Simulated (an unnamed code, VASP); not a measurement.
ZnS in VASP and in the unnamed code

```
CELL_PARAMETERS angstrom
0.00000 2.72118 2.72118
2.72118 0.00000 2.72118
2.72118 2.72118 0.00000
ATOMIC_POSITIONS crystal
Zn 0.00000 0.00000 0.00000
S 0.25000 0.25000 0.25000
```

Alike in both runs: functional PBE; k mesh 8 × 8 × 8; occupations gaussian, width 0.02 eV; no spin polarisation.

The unnamed code relaxed the structure, and its values are those at the end. VASP's run is a single point on that final structure, the one shown.

|  | VASP | unnamed code |
| --- | --- | --- |
| version | VASP 6.6.1 | unnamed code |
| potentials or method | VASP PAW PBE potentials, release 64 (Zn, S) | scalar-relativistic, plane waves, PAW |
| plane-wave cutoff (eV) | 500 | 420 |
| valence electrons in the cell | 18 | 18 |

|  | VASP | unnamed code | unnamed code less VASP |
| --- | --- | --- | --- |
| gap on the k mesh at the Fermi level (eV) | 2.02 | 2.02 | -0.003 |
| least direct gap on the mesh (eV) | 2.02 | 2.02 | -0.003 |
| pressure (GPa) | 0.2 | 0.0 | -0.14 |

Time and hardware:

|  | VASP | unnamed code |
| --- | --- | --- |
| wall time | not given | 0.77 s |
| run on | 1 core | 8 threads |
| processor | Intel Xeon 8259CL | AMD EPYC 9R45 (Zen 5) |
| launch command | `mpirun -np 1 vasp_std > vasp.out` | `dft run input.yaml --threads 8 --pin off --max-ram 16384MiB --backend cpu --events-out ev --progress --plain --runs-dir out` |

Each time is that of a single run on a host shared with other jobs, which can slow it. The unnamed code's time covers its whole relaxation, of 4 steps. The unnamed code was a development build. These times show the scale of the cost.
